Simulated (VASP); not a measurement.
# TlO4 (P1) in VASP: single point with PBE

Aim: the single point of TlO4 with PBE.

Program: VASP 6.6.1. These are calculated values, not measurements. Logs are shortened: lines on timing, memory, paths and dates and some standing lists are left out, and cuts for length are marked.

## Step 1: The cell of the first run

The typed cell holds 5 atoms: a = 5.288 Å, b = 5.302 Å, c = 5.281 Å, α = 60.15°, β = 59.85°, γ = 60.27°.

## Step 2: Single point, PBE

INCAR

```
  PREC = Accurate
  ENCUT = 520
  EDIFF = 1E-6
  ISMEAR = -1
  SIGMA = 0.1
  LREAL = F
  LASPH = T
  NELM = 120
  ALGO = Normal
  ISIF = 2
  LWAVE = F
  LCHARG = F
  GGA = PE
  NBANDS = 26
  GGA_COMPAT = F
```

KPOINTS

```
regular mesh
0
Gamma
  4 3 4
```

POSCAR

```
TlO4
1.0
   -0.0021670000      3.7470720000      3.7308560000
    3.7514870000     -0.0184130000      3.7471020000
    3.7283110000      3.7401420000      0.0047630000
Tl O
1 4
Direct
    0.4834349932      0.5160923064      0.4810290841
    0.1333370191      0.1084287730      0.1175960935
    0.6264013960      0.1343042624      0.1563769003
    0.1299752948      0.1349724752      0.5994666674
    0.1469411454      0.5835864794      0.1569770683
```

Potentials or basis: VASP PAW PBE potentials, release 64 (Tl_d, O).

Started as:

```console
$ cat potpaw_PBE.64/Tl_d/POTCAR potpaw_PBE.64/O/POTCAR > POTCAR
$ mpirun -np 1 vasp_std > vasp.out
```

OUTCAR:

```text
PREC = Accurate
   ENCUT = 520
   EDIFF = 1E-6
   ISMEAR = -1
   LREAL = F
   LASPH = T
   NELM = 120
   ISIF = 2
   GGA = PE

 ion  position               nearest neighbor table
   1  0.483  0.516  0.481-   5 2.84   3 2.87   2 2.96   4 3.05
   2  0.133  0.108  0.118-   1 2.96
   3  0.626  0.134  0.156-   1 2.87
   4  0.130  0.135  0.599-   1 3.05
   5  0.147  0.584  0.157-   1 2.84

  LATTYP: Found a triclinic cell.
 ALAT       =     5.2810025354
 B/A-ratio  =     0.9984084175
 C/A-ratio  =     1.0040396635
 COS(alpha) =     0.0011774043
 COS(beta)  =     0.4976739052
 COS(gamma) =     0.4979319337

  Lattice vectors:

 A1 = (  -3.7283110000,  -3.7401420000,  -0.0047630000)
 A2 = (  -3.7304780000,   0.0069300000,   3.7260930000)
 A3 = (  -3.7514870000,   0.0184130000,  -3.7471020000)

Analysis of symmetry for initial positions (statically):
=====================================================================
 Subroutine PRICEL returns:
 Original cell was already a primitive cell.

 Routine SETGRP: Setting up the symmetry group for a
 triclinic supercell.

 Subroutine GETGRP returns: Found  1 space group operations
 (whereof  1 operations were pure point group operations)
 out of a pool of  2 trial point group operations.

The static configuration has the point symmetry C_1 .

Analysis of symmetry for dynamics (positions and initial velocities):
=====================================================================
 Subroutine PRICEL returns:
 Original cell was already a primitive cell.

 Routine SETGRP: Setting up the symmetry group for a
 triclinic supercell.

 Subroutine GETGRP returns: Found  1 space group operations
 (whereof  1 operations were pure point group operations)
 out of a pool of  2 trial point group operations.

The dynamic configuration has the point symmetry C_1 .

 Subroutine INISYM returns: Found  1 space group operations
 (whereof  1 operations are pure point group operations),
 and found     1 'primitive' translations

----------------------------------------------------------------------------------------

                                     Primitive cell

  volume of cell :     104.9155

  direct lattice vectors                    reciprocal lattice vectors
    -0.002167000  3.747072000  3.730856000    -0.133581635  0.132987938  0.134391451
     3.751487000 -0.018413000  3.747102000     0.132831532 -0.132581025  0.133234435
     3.728311000  3.740142000  0.004763000     0.134483084  0.133482474 -0.133984538

  length of vectors
     5.287706475  5.302336009  5.281002535     0.231497099  0.230159421  0.232067074

  position of ions in fractional coordinates (direct lattice)
     0.483434993  0.516092306  0.481029084
     0.133337019  0.108428773  0.117596093
     0.626401396  0.134304262  0.156376900
     0.129975295  0.134972475  0.599466667
     0.146941145  0.583586479  0.156977068

  ion indices of the primitive-cell ions
   primitive index   ion index
                 1           1
                 2           2
                 3           3
                 4           4
                 5           5

----------------------------------------------------------------------------------------

 KPOINTS: regular mesh

Automatic generation of k-mesh.
 Grid dimensions read from file:
 generate k-points for:    4    3    4

 Generating k-lattice:

  Cartesian coordinates                     Fractional coordinates (reciprocal lattice)
    -0.033395409  0.033246984  0.033597863     0.250000000  0.000000000  0.000000000
     0.044277177 -0.044193675  0.044411478     0.000000000  0.333333333  0.000000000
     0.033620771  0.033370618 -0.033496134    -0.000000000  0.000000000  0.250000000

  Length of vectors
     0.057874275  0.076719807  0.058016769

  Shift w.r.t. Gamma in fractional coordinates (k-lattice)
     0.000000000  0.000000000  0.000000000

 Subroutine IBZKPT returns following result:
 ===========================================

 Found     26 irreducible k-points:

 Following reciprocal coordinates:
            Coordinates               Weight
  0.000000  0.000000  0.000000      1.000000
  0.250000  0.000000 -0.000000      2.000000
  0.500000  0.000000 -0.000000      1.000000
  0.000000  0.333333 -0.000000      2.000000
  0.250000  0.333333 -0.000000      2.000000
  0.500000  0.333333 -0.000000      2.000000
[... 16 lines left out ...]
  0.000000  0.333333  0.500000      2.000000
  0.250000  0.333333  0.500000      2.000000
 [... further k-points ...]
   k-points           NKPTS =     26   k-points in BZ     NKDIM =     26   number of bands    NBANDS=     26
   number of dos      NEDOS =    301   number of ions     NIONS =      5
   total plane-waves  NPLWV =  64000
   dimension x,y,z NGX =    40 NGY =   40 NGZ =   40
   dimension x,y,z NGXF=    80 NGYF=   80 NGZF=   80
   ions per type =               1   4
   NGX,Y,Z   is equivalent  to a cutoff of  12.58, 12.54, 12.59 a.u.
   NGXF,Y,Z  is equivalent  to a cutoff of  25.15, 25.08, 25.18 a.u.
 SYSTEM =  unknown system
   PREC   = accura    normal or accurate (medium, high low for compatibility)
   ISTART =      0    job   : 0-new  1-cont  2-samecut
   ICHARG =      2    charge: 1-file 2-atom 10-const
   ISPIN  =      1    spin polarized calculation?
   LNONCOLLINEAR =      F non collinear calculations
   LSORBIT =      F    spin-orbit coupling
   LASPH  =      T    aspherical Exc in radial PAW
   ENCUT  =  520.0 eV  38.22 Ry    6.18 a.u.   9.83  9.86  9.82*2*pi/ulx,y,z
   NELM   =    120;   NELMIN=  2; NELMDL= -5     # of ELM steps
   EDIFF  = 0.1E-05   stopping-criterion for ELM
   LREAL  =      F    real-space projection
   EDIFFG = 0.1E-04   stopping-criterion for IOM
   NSW    =      0    number of steps for IOM
   IBRION =     -1    ionic relax: 0-MD 1-quasi-New 2-CG
   NFREE  =      0    steps in history (QN), initial steepest desc. (CG)
   ISIF   =      2    stress and relaxation
   ISYM   =      2    0-nonsym 1-usesym 2-fastsym
   POTIM  = 0.5000    time-step for ionic-motion
   TEBEG  =    0.0;   TEEND  =   0.0 temperature during run
   PSTRESS=    0.0 pullay stress
   NELECT =      37.0000    total number of electrons
   NUPDOWN=      -1.0000    fix difference up-down
   EMIN   =  10.00;   EMAX   =-10.00  energy-range for DOS
   EFERMI =   0.00;   METHOD = LEGACY
   ISMEAR =    -1;   SIGMA  =   0.10  broadening in eV -4-tet -1-fermi 0-gaus
   EFERMI_NEDOS =   21; number of points for ismear=-14 and -15
   IALGO  =     38    algorithm
   IMIX   =      4    mixing-type and parameters
     AMIX     =   0.40;   BMIX     =  1.00
     AMIX_MAG =   1.60;   BMIX_MAG =  1.00
  volume/ion in A,a.u.               =      20.98       141.60
  Fermi-wavevector in a.u.,A,eV,Ry     =   1.156633  2.185719 18.201870  1.337800
  Thomas-Fermi vector in A             =   2.293251
   LORBIT       =      0    0 simple, 1 ext, 2 COOP (PROOUT), +10 PAW based schemes
   GGA     = PE    functional components
   LHFCALC =     F    Hartree Fock is set to
   AEXX    =    0.0000 exact exchange contribution
   IVDW    =     0    specifies the selected vdW correction
   LEPSILON=     F    determine dielectric tensor
   LRPA    =     F    only Hartree local field effects (RPA)
 non-spin polarized calculation
  energy-cutoff  :      520.00
  volume of cell :      104.92
 maximum number of plane-waves:      2838
   NGX = 19   NGY = 19   NGZ = 19

 number of electron      36.9999996 magnetization

 Free energy of the ion-electron system (eV)
  ---------------------------------------------------
  ext. energy  EPLUGINS =         0.00000000
  ---------------------------------------------------
  free energy    TOTEN  =       -13.46141272 eV

  energy without entropy =      -13.12446566  energy(sigma->0) =      -13.29293919

 E-fermi :  -1.7105     XC(G=0):  -8.0793

 val. band max:       -1.7195221592   @ k =  -0.2500  -0.0000   0.2500
 cond. band min:      -1.7092552417   @ k =   0.2500   0.0000  -0.0000
 fundamental gap:      0.0102669175
 Fermi energy:        -1.7105205698

 k-point     1 :       0.0000    0.0000    0.0000
  band No.  band energies     occupation
      1     -18.4208      2.00000
      2     -17.1943      2.00000
      3     -17.1364      2.00000
      4     -17.1090      2.00000
      5     -10.8108      2.00000
      6     -10.8024      2.00000
[... 18 lines left out ...]
     25       5.4082      0.00000
     26       7.8856      0.00000

 k-point     2 :       0.2500    0.0000   -0.0000
  band No.  band energies     occupation
      1     -18.3126      2.00000
      2     -17.3689      2.00000
      3     -17.1379      2.00000
      4     -17.0748      2.00000
      5     -10.8043      2.00000
      6     -10.7961      2.00000
[... 18 lines left out ...]
     25       5.5448      0.00000
     26       8.8690      0.00000

 k-point     3 :       0.5000    0.0000   -0.0000
  band No.  band energies     occupation
      1     -18.1600      2.00000
      2     -17.5586      2.00000
      3     -17.1418      2.00000
      4     -17.0667      2.00000
      5     -10.7981      2.00000
      6     -10.7859      2.00000
[... 18 lines left out ...]
     25       5.6925      0.00000
     26       8.6309      0.00000

 k-point     4 :       0.0000    0.3333   -0.0000
  band No.  band energies     occupation
      1     -18.2525      2.00000
      2     -17.4300      2.00000
      3     -17.1647      2.00000
      4     -17.0623      2.00000
      5     -10.8000      2.00000
      6     -10.7973      2.00000
[... 18 lines left out ...]
     25       5.5637      0.00000
     26       8.6718      0.00000

 k-point     5 :       0.2500    0.3333   -0.0000
  band No.  band energies     occupation
      1     -18.2237      2.00000
      2     -17.4556      2.00000
      3     -17.1628      2.00000
      4     -17.0739      2.00000
      5     -10.7987      2.00000
      6     -10.7954      2.00000
[... 18 lines left out ...]
     25       5.3400      0.00000
     26       9.2620      0.00000

 k-point     6 :       0.5000    0.3333   -0.0000
  band No.  band energies     occupation
      1     -18.0662      2.00000
      2     -17.6414      2.00000
      3     -17.1607      2.00000
      4     -17.0728      2.00000
      5     -10.7949      2.00000
      6     -10.7870      2.00000
[... 427 lines left out ...]
 k-point    21 :       0.2500    0.0000    0.5000
  band No.  band energies     occupation
      1     -18.1173      2.00000
      2     -17.5657      2.00000
      3     -17.1684      2.00000
      4     -17.0871      2.00000
      5     -10.7959      2.00000
      6     -10.7875      2.00000
[... 18 lines left out ...]
     25       5.4733      0.00000
     26       9.2735      0.00000

 k-point    22 :       0.5000    0.0000    0.5000
  band No.  band energies     occupation
      1     -18.0386      2.00000
      2     -17.6543      2.00000
      3     -17.1707      2.00000
      4     -17.0829      2.00000
      5     -10.7908      2.00000
      6     -10.7864      2.00000
[... 18 lines left out ...]
     25       5.3848      0.00000
     26       9.0352      0.00000

 k-point    23 :       0.0000    0.3333    0.5000
  band No.  band energies     occupation
      1     -18.0797      2.00000
      2     -17.6099      2.00000
      3     -17.1628      2.00000
      4     -17.0904      2.00000
      5     -10.7976      2.00000
      6     -10.7865      2.00000
[... 18 lines left out ...]
     25       5.3713      0.00000
     26       9.2322      0.00000

 k-point    24 :       0.2500    0.3333    0.5000
  band No.  band energies     occupation
      1     -18.1783      2.00000
      2     -17.4737      2.00000
      3     -17.1559      2.00000
      4     -17.1205      2.00000
      5     -10.7988      2.00000
      6     -10.7911      2.00000
[... 18 lines left out ...]
     25       5.3648      0.00000
     26       9.0209      0.00000

 [... further k-points ...]

------------------------ aborting loop because EDIFF is reached ----------------------------------------

  FORCE on cell =-STRESS in cart. coord.  units (eV):
  Direction    XX          YY          ZZ          XY          YZ          ZX
  --------------------------------------------------------------------------------------
  -------------------------------------------------------------------------------------
  Total       -7.6407390     -8.3014919     -8.0450734     -0.0637220      0.0294171      0.0014667
  in kB     -116.6826759   -126.7731150   -122.8573162     -0.9731073      0.4492315      0.0223986
  external PRESSURE =    -122.1043690 kB  Pullay stress =       0.0000000 kB

 VOLUME and BASIS-vectors are now :
 -----------------------------------------------------------------------------
  energy-cutoff  :      520.00
  volume of cell :      104.92
      direct lattice vectors                 reciprocal lattice vectors
    -0.002167000  3.747072000  3.730856000    -0.133581635  0.132987938  0.134391451
     3.751487000 -0.018413000  3.747102000     0.132831532 -0.132581025  0.133234435
     3.728311000  3.740142000  0.004763000     0.134483084  0.133482474 -0.133984538

 POSITION                                       TOTAL-FORCE (eV/Angst)
 -----------------------------------------------------------------------------------
      3.72849      3.60108      3.73977        -0.094889     -0.236539     -0.063491
      0.84491      0.93745      0.90432        -0.073545     -0.253508     -0.368470
      1.08551      2.92957      2.84101         0.675005      0.117296      0.118912
      2.74106      2.72663      0.99353        -0.322321     -0.544928      0.818234
      2.77426      1.12697      2.73572        -0.184250      0.917679     -0.505184
 -----------------------------------------------------------------------------------
    total drift:                               -0.000216     -0.000363      0.000399

  FREE ENERGIE OF THE ION-ELECTRON SYSTEM (eV)
  ---------------------------------------------------
  free  energy   TOTEN  =       -13.4614127172 eV

  energy  without entropy=      -13.1244656635  energy(sigma->0) =      -13.29293919
```

Run time: 2.1 min. Hardware: 1 thread of Intel Xeon (Emerald Rapids), shared host; peak memory 0.26 GiB.

Results:

| Item | Value |
| --- | --- |
| Free energy | -13.4614 eV |
| Pressure | -12.2 GPa |
| Largest force | 1.064 eV/Å |
| Band gap on the k mesh | zero (an odd number of electrons rules out a gap without spin polarisation) |

Forces in eV/Å, atoms in the order of the input:
```
Tl  -0.095 -0.237 -0.063
O   -0.074 -0.254 -0.368
O    0.675  0.117  0.119
O   -0.322 -0.545  0.818
O   -0.184  0.918 -0.505
```

Stress tensor (GPa, compression positive):
```
-11.67  -0.10   0.00
 -0.10 -12.68   0.04
  0.00   0.04 -12.29
```

Levels at points of the mesh, in eV from the Fermi level:
| k point | band 16 | band 17 | band 18 | band 19 | band 20 | band 21 | band 22 | band 23 |
| --- | --- | --- | --- | --- | --- | --- | --- | --- |
| (0.00, 0.00, 0.00) | -1.29 | 0.19 | 0.24 | 0.26 | 0.49 | 0.57 | 0.60 | 6.44 |
| (0.50, 0.00, 0.00) | -0.84 | -0.46 | -0.25 | -0.20 | 0.24 | 0.52 | 0.57 | 5.33 |
| (0.00, 0.00, 0.50) | -0.87 | -0.49 | -0.37 | -0.17 | 0.23 | 0.51 | 0.54 | 5.30 |
| (0.50, 0.00, 0.50) | -0.86 | -0.68 | -0.43 | -0.21 | 0.25 | 0.48 | 0.50 | 5.91 |

Caveat: the k points lie up to 0.48 Å⁻¹ apart, too coarse for converged energies and pressures of a metal; spin-orbit coupling is left out, which moves the levels of the heavy elements; an odd number of electrons without spin polarisation forces a metal; a magnetic or distorted state may lie lower.
